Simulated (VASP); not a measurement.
# InP in VASP: further runs, part 2 of 2

VASP 6.6.1. Earlier steps stand in the parts before.

## Step 3: Relaxation of the atoms, PBE

File INCAR:

```
ALGO = Normal
DIPOL = 0.5 0.5 0.500
EDIFF = 1E-7
EDIFFG = -0.01
ENCUT = 520
GGA = PE
IBRION = 2
IDIPOL = 3
ISIF = 2
ISMEAR = -1
LASPH = T
LCHARG = F
LDIPOL = T
LREAL = F
LWAVE = F
NELM = 100
NSW = 32
PREC = Accurate
SIGMA = 0.02
```

File KPOINTS:

```
k-points
0
Gamma
  6 5 1
```

File POSCAR:

```
InP
1.0
    4.2139839875      0.0000000000      0.0000000000
    0.0000000000      5.9594733068      0.0000000000
    0.0000000000      0.0000000000     18.1070000000
In P
2 2
Direct
    0.0000000000      0.8387056235      0.4819132751
    0.5000000000      0.3386898689      0.5180837865
    0.5000000000      0.6613020519      0.4289286219
    0.0000000000      0.1613024556      0.5710743165
```

Potentials or basis: VASP PAW PBE potentials, release 64 (In_d, P).

Run with:

```sh
$ cat potpaw_PBE.64/In_d/POTCAR potpaw_PBE.64/P/POTCAR > POTCAR
$ mpirun -np 1 vasp_std > vasp.out
```

OUTCAR:

```text
EDIFF = 1E-7
   EDIFFG = -0.01
   ENCUT = 520
   GGA = PE
   IBRION = 2
   ISIF = 2
   ISMEAR = -1
   LASPH = T
   LREAL = F
   NELM = 100
   NSW = 32
   PREC = Accurate

 ion  position               nearest neighbor table
   1  0.000  0.839  0.482-   4 2.51   3 2.55   3 2.55   2 3.71   2 3.71   2 3.71   2 3.71
   2  0.500  0.339  0.518-   3 2.51   4 2.55   4 2.55   1 3.71   1 3.71   1 3.71   1 3.71
   3  0.500  0.661  0.429-   2 2.51   1 2.55   1 2.55
   4  0.000  0.161  0.571-   1 2.51   2 2.55   2 2.55

  LATTYP: Found a simple orthorhombic cell.
 ALAT       =     4.2139839875
 B/A-ratio  =     1.4142135624
 C/A-ratio  =     4.2968839117

  Lattice vectors:

 A1 = (   4.2139839875,   0.0000000000,   0.0000000000)
 A2 = (   0.0000000000,   5.9594733068,   0.0000000000)
 A3 = (   0.0000000000,   0.0000000000,  18.1070000000)

Analysis of symmetry for initial positions (statically):
=====================================================================
 Subroutine PRICEL returns:
 Original cell was already a primitive cell.

 Routine SETGRP: Setting up the symmetry group for a
 simple orthorhombic supercell.

 Subroutine GETGRP returns: Found  2 space group operations
 (whereof  2 operations were pure point group operations)
 out of a pool of  8 trial point group operations.

The static configuration has the point symmetry C_1h.

Analysis of symmetry for dynamics (positions and initial velocities):
=====================================================================
 Subroutine PRICEL returns:
 Original cell was already a primitive cell.

 Routine SETGRP: Setting up the symmetry group for a
 simple orthorhombic supercell.

 Subroutine GETGRP returns: Found  2 space group operations
 (whereof  2 operations were pure point group operations)
 out of a pool of  8 trial point group operations.

The dynamic configuration has the point symmetry C_1h.
[... 114 lines left out ...]
   LORBIT       =      0    0 simple, 1 ext, 2 COOP (PROOUT), +10 PAW based schemes
   GGA     = PE    functional components
   LHFCALC =     F    Hartree Fock is set to
   AEXX    =    0.0000 exact exchange contribution
   IVDW    =     0    specifies the selected vdW correction
   LEPSILON=     F    determine dielectric tensor
   LRPA    =     F    only Hartree local field effects (RPA)
 conjugate gradient relaxation of ions
 non-spin polarized calculation
  energy-cutoff  :      520.00
  volume of cell :      454.72
 maximum number of plane-waves:     12270
 NGX is ok and might be reduce to    32
   NGX = 15   NGY = 23   NGZ = 67

 dipolmoment           0.000000      0.000000      0.000021 electrons x Angstroem

 number of electron      36.0000000 magnetization

 dipolmoment           0.000000      0.000000     -0.000004 electrons x Angstroem

 Free energy of the ion-electron system (eV)
  ---------------------------------------------------
  ext. energy  EPLUGINS =         0.00000000
  ---------------------------------------------------
  free energy    TOTEN  =       -15.36504257 eV

  energy without entropy =      -15.36504257  energy(sigma->0) =      -15.36504257

 E-fermi :  -2.6592     XC(G=0):  -2.8205

 val. band max:       -3.0679403352   @ k =   0.0000   0.0000   0.0000
 cond. band min:      -1.2361849974   @ k =   0.0000   0.0000   0.0000
 fundamental gap:      1.8317553378
 Fermi energy:        -2.6592415463

 k-point     1 :       0.0000    0.0000    0.0000
  band No.  band energies     occupation
      1     -17.2247      2.00000
      2     -17.1349      2.00000
      3     -17.0580      2.00000
      4     -17.0425      2.00000
      5     -17.0309      2.00000
      6     -16.9857      2.00000
[... 289 lines left out ...]
     21       0.2499      0.00000
     22       0.2501      0.00000

------------------------ aborting loop because EDIFF is reached ----------------------------------------

 vacuum level on the upper side and lower side of the slab       (xc-potential included)        -0.059        -0.059

  FORCE on cell =-STRESS in cart. coord.  units (eV):
  Direction    XX          YY          ZZ          XY          YZ          ZX
  --------------------------------------------------------------------------------------
  -------------------------------------------------------------------------------------
  Total       -1.5993251      0.4984299     -0.0433209      0.0000000      0.0000547      0.0000000
  in kB       -5.6350800      1.7561735     -0.1526375      0.0000000      0.0001929      0.0000000
  external PRESSURE =      -1.3438480 kB  Pullay stress =       0.0000000 kB

 VOLUME and BASIS-vectors are now :
 -----------------------------------------------------------------------------
  energy-cutoff  :      520.00
  volume of cell :      454.72
      direct lattice vectors                 reciprocal lattice vectors
     4.213983987  0.000000000  0.000000000     0.237305126  0.000000000  0.000000000
     0.000000000  5.959473307  0.000000000     0.000000000  0.167800064  0.000000000
     0.000000000  0.000000000 18.107000000     0.000000000  0.000000000  0.055227260

 POSITION                                       TOTAL-FORCE (eV/Angst)
 -----------------------------------------------------------------------------------
      0.00000      4.99824      8.72600         0.000000      0.000127      0.000368
      2.10699      2.01841      9.38094         0.000000      0.000613     -0.000119
      2.10699      3.94101      7.76661         0.000000     -0.000327      0.005969
      0.00000      0.96128     10.34044         0.000000     -0.000413     -0.006217
 -----------------------------------------------------------------------------------
    total drift:                                0.000000      0.000104     -0.000002

  FREE ENERGIE OF THE ION-ELECTRON SYSTEM (eV)
  ---------------------------------------------------
  free  energy   TOTEN  =       -15.3650425663 eV

  energy  without entropy=      -15.3650425662  energy(sigma->0) =      -15.36504257

 reached required accuracy - stopping structural energy minimisation

 vacuum level on the upper side and lower side of the slab         2.294         2.294
```

CONTCAR:

```text
InP
   1.00000000000000
     4.2139839874999998    0.0000000000000000    0.0000000000000000
     0.0000000000000000    5.9594733067999996    0.0000000000000000
     0.0000000000000000    0.0000000000000000   18.1069999999999993
  In              P
     2     2
Direct
     0.0000000000000000    0.8387056234999974    0.4819132750999984
     0.5000000000000000    0.3386898688999977    0.5180837865000001
     0.5000000000000000    0.6613020519000017    0.4289286218999990
     0.0000000000000000    0.1613024556000013    0.5710743165000025

  0.00000000E+00  0.00000000E+00  0.00000000E+00
  0.00000000E+00  0.00000000E+00  0.00000000E+00
  0.00000000E+00  0.00000000E+00  0.00000000E+00
  0.00000000E+00  0.00000000E+00  0.00000000E+00
```

It took 8.7 min on 1 thread of Oxide Virtual Turin-like, shared host; peak memory 0.48 GiB.

What came out:

| Property | Result |
| --- | --- |
| Free energy | -15.3650 eV |
| Largest force after relaxing | 0.006 eV/Å |
| Band gap on the k mesh | 1.83 eV |

Forces in eV/Å, atoms in the order of the input:
```
In   0.000  0.000  0.000
In   0.000  0.001  0.000
P    0.000  0.000  0.006
P    0.000  0.000 -0.006
```

Final structure:
```yaml
crystal:
  lattice:
    - [4.21398, 0.00000, 0.00000]
    - [0.00000, 5.95947, 0.00000]
    - [0.00000, 0.00000, 18.10700]
  atoms:
    - { symbol: In, position: [0.00000, 0.83871, 0.48191] }
    - { symbol: In, position: [0.50000, 0.33869, 0.51808] }
    - { symbol: P, position: [0.50000, 0.66130, 0.42893] }
    - { symbol: P, position: [0.00000, 0.16130, 0.57107] }
```

Caveat: the relaxation stopped at its first step, so nothing moved; spin-orbit coupling is left out, which moves the levels of the heavy elements.
